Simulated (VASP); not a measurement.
# PbF2 (P1) in VASP: single point with PBEsol

Aim: the single point of PbF2 with PBEsol.

Everything below comes from runs of VASP 6.6.1. Logs are shortened: lines on timing, memory, paths and dates and some standing lists are left out, and cuts for length are marked.

**1. The cell of the first run**

The typed cell holds 24 atoms: a = 8.373 Å, b = 8.373 Å, c = 8.373 Å, α = 60.00°, β = 60.00°, γ = 60.00°.

**2. Single point, PBEsol**

The input, INCAR:

```
SYSTEM = PbF2
PREC = Accurate ; ENCUT = 520
EDIFF = 1E-6 ; ISMEAR = -1
SIGMA = 0.069 ; LREAL = Auto
LASPH = .TRUE. ; NELM = 100
ALGO = Normal ; ISIF = 2
LWAVE = .FALSE. ; LCHARG = .FALSE.
GGA = PS ; NBANDS = 130
```

The input, KPOINTS:

```
Automatic mesh
0
G
  2 2 2
  0 0 0
```

The input, POSCAR:

```
PbF2
1.0
    0.0000000000      5.9208777827      5.9208777827
    5.9208777827      0.0000000000      5.9208777827
    5.9208777827      5.9208777827      0.0000000000
Pb F
8 16
Direct
    0.0097754931      0.0087514895     -0.0163278999
    0.0043117762     -0.0116900741      0.4986572276
   -0.0164639440      0.5124047669     -0.0061136205
   -0.0272128569      0.5024199298      0.5067132121
    0.5075016932      0.0007955746     -0.0042251337
    0.4684784253      0.0265552686      0.5073659025
    0.5378709233      0.4896773935      0.0034707692
    0.5027341569      0.4966022958      0.5000227346
    0.1468486653      0.1020247372      0.1201436723
    0.3946469739      0.3877890381      0.3763704609
    0.1095077493      0.0884767461      0.6491446270
    0.4160202406      0.3408067307      0.8940076445
    0.1204747887      0.5897447352      0.1421847454
    0.3773086664      0.8968956454      0.3663810637
    0.1078651719      0.6010869723      0.6457443711
    0.3919452630      0.8553780682      0.8679061093
    0.6392760734      0.1268473236      0.1394821056
    0.8913503527      0.3463926423      0.3615236758
    0.6386098715      0.1560018690      0.6137873696
    0.8670171364      0.3477772343      0.8548290787
    0.6457957148      0.5753058288      0.1537092190
    0.8778928042      0.8443327465      0.4010069262
    0.6495671151      0.6149690356      0.6126023257
    0.8677004810      0.8478817980      0.9150029267
```

Potentials or basis: VASP PAW PBE potentials, release 64 (Pb_d, F).

On the command line:

```
cat potpaw_PBE.64/Pb_d/POTCAR potpaw_PBE.64/F/POTCAR > POTCAR
mpirun -np 1 vasp_std > vasp.out
```

OUTCAR:

```text
SYSTEM = PbF2
   PREC = Accurate
   ENCUT = 520
   EDIFF = 1E-6
   ISMEAR = -1
   LREAL = Auto
   LASPH = .TRUE.
   NELM = 100
   ISIF = 2
   GGA = PS

 ion  position               nearest neighbor table
   1  0.010  0.009  0.984-  11 2.31  20 2.34   9 2.52  17 2.55  24 2.57  16 2.62  22 2.86  13 2.87
                             6 3.92   7 3.99   4 4.07
   2  0.004  0.988  0.499-  11 2.44  18 2.45  22 2.52  19 2.53  14 2.56   9 2.59  15 2.65  24 2.85
                             3 4.07   6 4.09
   3  0.984  0.512  0.994-  24 2.31  21 2.34  15 2.39  13 2.50  18 2.53   9 2.81  20 2.88  12 2.97
                             7 3.79   5 4.04   2 4.07   8 4.13
   4  0.973  0.502  0.507-  23 2.21  22 2.35  20 2.40  13 2.51  15 2.56  18 2.64  11 2.83  10 2.90
                             7 3.92   8 3.99   6 4.07   1 4.07
   5  0.508  0.001  0.996-  12 2.34   9 2.47  24 2.48  14 2.54  19 2.62  16 2.66  17 2.75  21 2.91
                             3 4.04   7 4.13
   6  0.468  0.027  0.507-  14 2.48  11 2.49  10 2.49  16 2.50  17 2.54  19 2.79  22 2.82  23 2.83
                             1 3.92   8 4.06   4 4.07   7 4.08   2 4.09
   7  0.538  0.490  0.003-  20 2.31  21 2.37  17 2.49  16 2.52  10 2.56  12 2.60  23 2.68  13 2.87
                             3 3.79   4 3.92   1 3.99   8 4.05   6 4.08   5 4.13
   8  0.503  0.497  0.500-  10 2.33  19 2.34  21 2.38  23 2.59  18 2.67  15 2.71  12 2.71  14 2.74
                             4 3.99   7 4.05   6 4.06   3 4.13
   9  0.147  0.102  0.120-   5 2.47   1 2.52   2 2.59   3 2.81
  10  0.395  0.388  0.376-   8 2.33   6 2.49   7 2.56   4 2.90
  11  0.110  0.088  0.649-   1 2.31   2 2.44   6 2.49   4 2.83
  12  0.416  0.341  0.894-   5 2.34   7 2.60   8 2.71   3 2.97
  13  0.120  0.590  0.142-   3 2.50   4 2.51   7 2.87   1 2.87
  14  0.377  0.897  0.366-   6 2.48   5 2.54   2 2.56   8 2.74
[... 8 lines left out ...]
  23  0.650  0.615  0.613-   4 2.21   8 2.59   7 2.68   6 2.83
  24  0.868  0.848  0.915-   3 2.31   5 2.48   1 2.57   2 2.85

  LATTYP: Found a face centered cubic cell.
 ALAT       =    11.8417555654

  Lattice vectors:

 A1 = (   0.0000000000,   5.9208777827,   5.9208777827)
 A2 = (   5.9208777827,   0.0000000000,   5.9208777827)
 A3 = (   5.9208777827,   5.9208777827,   0.0000000000)

Analysis of symmetry for initial positions (statically):
=====================================================================
 Subroutine PRICEL returns:
 Original cell was already a primitive cell.

 Routine SETGRP: Setting up the symmetry group for a
 face centered cubic supercell.

 Subroutine GETGRP returns: Found  1 space group operations
 (whereof  1 operations were pure point group operations)
 out of a pool of 48 trial point group operations.

The static configuration has the point symmetry C_1 .

Analysis of symmetry for dynamics (positions and initial velocities):
=====================================================================
 Subroutine PRICEL returns:
 Original cell was already a primitive cell.

 Routine SETGRP: Setting up the symmetry group for a
 face centered cubic supercell.

 Subroutine GETGRP returns: Found  1 space group operations
 (whereof  1 operations were pure point group operations)
 out of a pool of 48 trial point group operations.

The dynamic configuration has the point symmetry C_1 .

 Subroutine INISYM returns: Found  1 space group operations
 (whereof  1 operations are pure point group operations),
 and found     1 'primitive' translations

----------------------------------------------------------------------------------------

                                     Primitive cell

  volume of cell :     415.1340

  direct lattice vectors                    reciprocal lattice vectors
     0.000000000  5.920877783  5.920877783    -0.084446938  0.084446938  0.084446938
     5.920877783  0.000000000  5.920877783     0.084446938 -0.084446938  0.084446938
     5.920877783  5.920877783  0.000000000     0.084446938  0.084446938 -0.084446938

  length of vectors
     8.373385661  8.373385661  8.373385661     0.146266387  0.146266387  0.146266387

  position of ions in fractional coordinates (direct lattice)
     0.009775493  0.008751489  0.983672100
     0.004311776  0.988309926  0.498657228
     0.983536056  0.512404767  0.993886379
     0.972787143  0.502419930  0.506713212
     0.507501693  0.000795575  0.995774866
     0.468478425  0.026555269  0.507365902
[... 16 lines left out ...]
     0.649567115  0.614969036  0.612602326
     0.867700481  0.847881798  0.915002927

  ion indices of the primitive-cell ions
   primitive index   ion index
                 1           1
                 2           2
                 3           3
                 4           4
                 5           5
                 6           6
[... 16 lines left out ...]
                23          23
                24          24

----------------------------------------------------------------------------------------

 KPOINTS: Automatic mesh

Automatic generation of k-mesh.
 Grid dimensions read from file:
 generate k-points for:    2    2    2

 Generating k-lattice:

  Cartesian coordinates                     Fractional coordinates (reciprocal lattice)
    -0.042223469  0.042223469  0.042223469     0.500000000  0.000000000  0.000000000
     0.042223469 -0.042223469  0.042223469     0.000000000  0.500000000  0.000000000
     0.042223469  0.042223469 -0.042223469     0.000000000  0.000000000  0.500000000

  Length of vectors
     0.073133194  0.073133194  0.073133194

  Shift w.r.t. Gamma in fractional coordinates (k-lattice)
     0.000000000  0.000000000  0.000000000

 Subroutine IBZKPT returns following result:
 ===========================================

 Found      8 irreducible k-points:

 Following reciprocal coordinates:
            Coordinates               Weight
  0.000000  0.000000  0.000000      1.000000
  0.500000  0.000000  0.000000      1.000000
  0.000000  0.500000  0.000000      1.000000
  0.000000  0.000000  0.500000      1.000000
  0.500000  0.500000  0.500000      1.000000
  0.500000  0.500000  0.000000      1.000000
  0.000000  0.500000  0.500000      1.000000
  0.500000  0.000000  0.500000      1.000000
   k-points           NKPTS =      8   k-points in BZ     NKDIM =      8   number of bands    NBANDS=    130
   number of dos      NEDOS =    301   number of ions     NIONS =     24
   total plane-waves  NPLWV = 262144
   dimension x,y,z NGX =    64 NGY =   64 NGZ =   64
   dimension x,y,z NGXF=   128 NGYF=  128 NGZF=  128
   ions per type =               8  16
   NGX,Y,Z   is equivalent  to a cutoff of  12.71, 12.71, 12.71 a.u.
   NGXF,Y,Z  is equivalent  to a cutoff of  25.41, 25.41, 25.41 a.u.
 SYSTEM =  PbF2
   PREC   = accura    normal or accurate (medium, high low for compatibility)
   ISTART =      0    job   : 0-new  1-cont  2-samecut
   ICHARG =      2    charge: 1-file 2-atom 10-const
   ISPIN  =      1    spin polarized calculation?
   LNONCOLLINEAR =      F non collinear calculations
   LSORBIT =      F    spin-orbit coupling
   LASPH  =      T    aspherical Exc in radial PAW
   ENCUT  =  520.0 eV  38.22 Ry    6.18 a.u.  15.57 15.57 15.57*2*pi/ulx,y,z
   NELM   =    100;   NELMIN=  2; NELMDL= -5     # of ELM steps
   EDIFF  = 0.1E-05   stopping-criterion for ELM
   LREAL  =      T    real-space projection
   EDIFFG = 0.1E-04   stopping-criterion for IOM
   NSW    =      0    number of steps for IOM
   IBRION =     -1    ionic relax: 0-MD 1-quasi-New 2-CG
   NFREE  =      0    steps in history (QN), initial steepest desc. (CG)
   ISIF   =      2    stress and relaxation
   ISYM   =      2    0-nonsym 1-usesym 2-fastsym
   POTIM  = 0.5000    time-step for ionic-motion
   TEBEG  =    0.0;   TEEND  =   0.0 temperature during run
   PSTRESS=    0.0 pullay stress
   NELECT =     224.0000    total number of electrons
   NUPDOWN=      -1.0000    fix difference up-down
   EMIN   =  10.00;   EMAX   =-10.00  energy-range for DOS
   EFERMI =   0.00;   METHOD = LEGACY
   ISMEAR =    -1;   SIGMA  =   0.07  broadening in eV -4-tet -1-fermi 0-gaus
   EFERMI_NEDOS =   21; number of points for ismear=-14 and -15
   IALGO  =     38    algorithm
   IMIX   =      4    mixing-type and parameters
     AMIX     =   0.40;   BMIX     =  1.00
     AMIX_MAG =   1.60;   BMIX_MAG =  1.00
  volume/ion in A,a.u.               =      17.30       116.73
  Fermi-wavevector in a.u.,A,eV,Ry     =   1.332789  2.518606 24.168391  1.776327
  Thomas-Fermi vector in A             =   2.461697
   LORBIT       =      0    0 simple, 1 ext, 2 COOP (PROOUT), +10 PAW based schemes
   GGA     = PS    functional components
   LHFCALC =     F    Hartree Fock is set to
   AEXX    =    0.0000 exact exchange contribution
   IVDW    =     0    specifies the selected vdW correction
   LEPSILON=     F    determine dielectric tensor
   LRPA    =     F    only Hartree local field effects (RPA)
 non-spin polarized calculation
  energy-cutoff  :      520.00
  volume of cell :      415.13
 maximum number of plane-waves:     11228
 NGX is ok and might be reduce to    64

 number of electron     224.0000001 magnetization

 Free energy of the ion-electron system (eV)
  ---------------------------------------------------
  ext. energy  EPLUGINS =         0.00000000
  ---------------------------------------------------
  free energy    TOTEN  =      -118.02913228 eV

  energy without entropy =     -118.02913228  energy(sigma->0) =     -118.02913228

 E-fermi :   3.8422     XC(G=0):  -9.6608

 val. band max:        2.1613744731   @ k =   0.0000   0.0000   0.0000
 cond. band min:       5.9942622212   @ k =   0.0000   0.0000   0.0000
 fundamental gap:      3.8328877481
 Fermi energy:         3.8422422619

 k-point     1 :       0.0000    0.0000    0.0000
  band No.  band energies     occupation
      1     -19.9868      2.00000
      2     -19.8537      2.00000
      3     -19.6594      2.00000
      4     -19.3789      2.00000
      5     -19.2286      2.00000
      6     -19.1340      2.00000
[... 116 lines left out ...]
    123       8.9864      0.00000
    124       9.1349      0.00000

 k-point     2 :       0.5000    0.0000    0.0000
  band No.  band energies     occupation
      1     -19.9823      2.00000
      2     -19.8549      2.00000
      3     -19.6604      2.00000
      4     -19.3784      2.00000
      5     -19.2153      2.00000
      6     -19.1386      2.00000
[... 878 lines left out ...]
    123       8.3173      0.00000
    124       8.4491      0.00000
 [bands above 124 left out]

------------------------ aborting loop because EDIFF is reached ----------------------------------------

  FORCE on cell =-STRESS in cart. coord.  units (eV):
  Direction    XX          YY          ZZ          XY          YZ          ZX
  --------------------------------------------------------------------------------------
  -------------------------------------------------------------------------------------
  Total        3.3436145      3.7713065      4.2343712     -0.3982997     -0.1268844     -1.6650454
  in kB       12.9044204     14.5550641     16.3422263     -1.5372068     -0.4897004     -6.4261132
  external PRESSURE =      14.6005703 kB  Pullay stress =       0.0000000 kB

 VOLUME and BASIS-vectors are now :
 -----------------------------------------------------------------------------
  energy-cutoff  :      520.00
  volume of cell :      415.13
      direct lattice vectors                 reciprocal lattice vectors
     0.000000000  5.920877783  5.920877783    -0.084446938  0.084446938  0.084446938
     5.920877783  0.000000000  5.920877783     0.084446938 -0.084446938  0.084446938
     5.920877783  5.920877783  0.000000000     0.084446938  0.084446938 -0.084446938

 POSITION                                       TOTAL-FORCE (eV/Angst)
 -----------------------------------------------------------------------------------
      5.87602      5.88208      0.10970         0.087586      1.087170     -1.162140
      8.80415      2.97802      5.87719        -0.323192     -0.529271      0.086922
      8.91857     11.70808      8.85728        -0.140979      1.742402      0.352832
      5.97495      8.75994      8.73452        -1.084299     -0.069286      1.201943
      5.90057      8.90072      3.00957         0.660351     -0.212429      0.066083
      3.16128      5.77785      2.93103        -0.803455      0.288073      0.322273
[... 16 lines left out ...]
      7.26830      7.47315      7.48716         0.620463     -0.570013     -0.420490
     10.43782     10.55517     10.15775         0.015732     -0.305179      0.338315
 -----------------------------------------------------------------------------------
    total drift:                               -0.006220     -0.010154      0.009334

  FREE ENERGIE OF THE ION-ELECTRON SYSTEM (eV)
  ---------------------------------------------------
  free  energy   TOTEN  =      -118.0291322769 eV

  energy  without entropy=     -118.0291322768  energy(sigma->0) =     -118.02913228
```

Wall time 21 min (1 thread of AMD EPYC 7R43 (Zen 3), shared host); peak memory 0.65 GiB.

What came out:

```yaml
Free_energy: -118.0291 eV
Pressure: 1.5 GPa
Largest_force: 1.952 eV/Å
Band_gap_on_the_k_mesh: 3.83 eV
```

Forces on the atoms (eV/Å):
```
Pb   0.088  1.087 -1.162
Pb  -0.323 -0.529  0.087
Pb  -0.141  1.742  0.353
Pb  -1.084 -0.069  1.202
Pb   0.660 -0.212  0.066
Pb  -0.803  0.288  0.322
Pb   0.132 -1.281 -1.467
Pb   0.555  0.427 -0.048
F    0.041 -0.095 -0.105
F   -0.322 -0.100 -0.571
F   -0.220 -0.024  0.486
F   -0.053 -0.245 -0.035
F   -0.093 -0.341  0.205
F    0.027  0.051  0.047
F   -0.065 -0.028  0.389
F    0.241 -0.117  0.326
F   -0.030  0.096 -0.225
F    0.250  0.071 -0.101
F   -0.294  0.224 -0.686
F    0.245  0.552  0.309
F    0.244 -0.322  0.464
F    0.310 -0.299  0.226
F    0.620 -0.570 -0.420
F    0.016 -0.305  0.338
```

Stress tensor (GPa, compression positive):
```
 1.29 -0.15 -0.64
-0.15  1.46 -0.05
-0.64 -0.05  1.63
```

Levels at points of the mesh, in eV from the valence-band top:
```csv
k point,band 108,band 109,band 110,band 111,band 112,band 113,band 114,band 115,band 116,band 117
"(0.00, 0.00, 0.00)",-0.49,-0.43,-0.36,-0.30,0.00,3.83,3.91,3.96,4.28,4.47
"(0.50, 0.00, 0.00)",-0.60,-0.50,-0.36,-0.32,-0.04,4.32,4.44,4.63,4.70,4.85
"(0.00, 0.50, 0.00)",-0.60,-0.52,-0.39,-0.32,-0.01,4.31,4.44,4.55,4.58,4.84
"(0.00, 0.00, 0.50)",-0.64,-0.44,-0.38,-0.33,-0.12,4.28,4.41,4.51,4.68,4.77
"(0.50, 0.50, 0.50)",-0.63,-0.53,-0.34,-0.33,-0.09,4.40,4.50,4.57,4.64,4.71
"(0.50, 0.50, 0.00)",-0.70,-0.62,-0.43,-0.25,-0.04,4.42,4.64,4.68,4.79,5.04
"(0.00, 0.50, 0.50)",-0.64,-0.54,-0.52,-0.31,-0.08,4.42,4.62,4.77,5.00,5.03
"(0.50, 0.00, 0.50)",-0.67,-0.57,-0.50,-0.25,-0.07,4.49,4.57,4.80,4.87,4.94
```

Caveat: the k points lie up to 0.46 Å⁻¹ apart; the structure was generated, so it needn't be the stable form of PbF2; the PAW data sets were made with another functional, which shifts forces and pressure a little; spin-orbit coupling is left out, which moves the levels of the heavy elements. A k mesh can miss the band edges.
